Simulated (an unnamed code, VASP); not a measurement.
# One calculation of CoO, two programs

```
Co O
1.0
     4.32822    2.16411    2.16411
     2.16411    4.32822    2.16411
     2.16411    2.16411    4.32822
Co O
2 2
Direct
  0.00000 0.00000 0.00000
  0.50000 0.50000 0.50000
  0.25000 0.25000 0.25000
  0.75000 0.75000 0.75000
```

Alike in both runs: task single point; functional PBE; k mesh 7 × 7 × 7; occupations gaussian, width 0.0304 eV; collinear spin; Hubbard terms Co d U = 1.77 eV.

```csv
,VASP,unnamed code
version,VASP 6.6.1,unnamed code
potentials or method,"VASP PAW PBE potentials, release 64 (Co, O), cutoff 600 eV",PAW plane waves
valence electrons in the cell,30,46
```

|  | VASP | unnamed code | unnamed code less VASP |
| --- | --- | --- | --- |
| pressure (GPa) | -9.7 | -2.3 | +7.33 |
| traceless stress, the component that is largest in VASP (GPa) | 0.03 | -0.37 | -0.405 |
| net moment per atom (μB) | 1.50 | 1.50 | 0.000 |
| size of the moment on the site where the two differ most (μB) | 2.69 | 2.58 | -0.104 |

Site moments also hang on the region over which each program counts them. The programs project onto different local orbitals, so the same U acts differently, and such runs can settle in different states. VASP's potentials hold 30 valence electrons a cell and the unnamed code's 46, so a difference there can come from the potentials and not from the codes.
